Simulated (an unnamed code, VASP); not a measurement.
Two plane-wave programs on GeN

Contents of INCAR:

```
SYSTEM = GeN
PREC     = Accurate       ! precision mode
ENCUT    = 1330           ! plane-wave cutoff, eV
EDIFF    = 1E-7           ! SCF threshold, eV
ISMEAR   = 0              ! smearing method
SIGMA    = 0.2            ! smearing width, eV
LREAL    = .FALSE.        ! projectors in reciprocal space
LASPH    = .TRUE.         ! aspherical terms in the spheres
NELM     = 120            ! most SCF steps
ALGO     = Normal         ! electronic algorithm
ISIF     = 3              ! what is computed and relaxed
LWAVE    = .FALSE.        ! write WAVECAR
LCHARG   = .FALSE.        ! write CHGCAR
GGA      = PE             ! functional
IBRION   = 2              ! ionic algorithm
NSW      = 36             ! ionic steps
EDIFFG   = -0.08          ! ionic threshold
GGA_COMPAT= .FALSE.      
NELMIN   = 4
```

KPOINTS

```
regular mesh
0
G
  6 6 6
  0 0 0
```

The input POSCAR:

```
GeN
1.0
    0.0000000000      2.6059870500      2.6059870500
    2.6059870500      0.0000000000      2.6059870500
    2.6059870500      2.6059870500      0.0000000000
Ge N
1 1
Direct
    0.0000000000      0.0000000000      0.0000000000
    0.7500000000      0.7500000000      0.7500000000
```

Input for the unnamed code:

```yaml
crystal:
  lattice:
    - [0.0, 2.60598705, 2.60598705]
    - [2.60598705, 0.0, 2.60598705]
    - [2.60598705, 2.60598705, 0.0]
  atoms:
    - { symbol: Ge, position: [0.0, 0.0, 0.0] }
    - { symbol: "N", position: [0.75, 0.75, 0.75] }
basis:
  ecutwfc: 420
kpoints:
  mp_grid: { grid: [6, 6, 6] }
hamiltonian:
  xc: pbe
scf:
  occupations: { method: gaussian, width: 0.2 }
  lower_state_search: "off"
output:
  forces: true
  stress: true
  eigenvalues: true
relax:
  adjacent_minimum: "off"
  f_tol: 0.08
  max_steps: 16
  cell: { stress_tol: 0.8 }
```

Change from the starting cell: species swapped into the MnSe type (F-43m, No. 216).

Alike in both runs: task relaxation of cell and atoms; functional PBE; k mesh 6 × 6 × 6; occupations gaussian, width 0.2 eV; no spin polarisation.

|  | VASP | unnamed code |
| --- | --- | --- |
| version | VASP 6.6.1 | unnamed code |
| potentials or method | VASP PAW PBE potentials, release 64 (Ge_d, N_h) | scalar-relativistic, plane waves, PAW |
| plane-wave cutoff (eV) | 1330 | 420 |
| valence electrons in the cell | 19 | 19 |

```tsv
	VASP	unnamed code	unnamed code less VASP
gap on the k mesh at the Fermi level, each at its own relaxed structure (eV)	none	none	-
relaxed volume (Å³/atom)	13.83	13.99	+0.155
relaxed length of the cell vector where the two differ most in proportion (Å)	3.395	3.407	+0.0126
```

A gap of «none» marks a metal or a gap that the smearing closes.

Noted on VASP's run: the volume moved by over 15 %.

How long it took:

|  | unnamed code | VASP |
| --- | --- | --- |
| wall time | 7 s | not given |
| run on | 1 thread | 1 core |
| processor | Intel Xeon Platinum 8259CL (Skylake/Cascade Lake) | Intel Xeon Platinum 8375C (Ice Lake) |
| launch command | `dft run input.yaml --threads 1 --pin off --max-ram 2560MiB --backend cpu --events-out ev --progress --plain --runs-dir out` | `mpirun -np 1 vasp_std > vasp.out` |

Each run was timed once on a host shared with other jobs, which can slow it. The unnamed code's time covers its whole relaxation, of 5 steps. The unnamed code was a development build. These times show the scale of the cost.
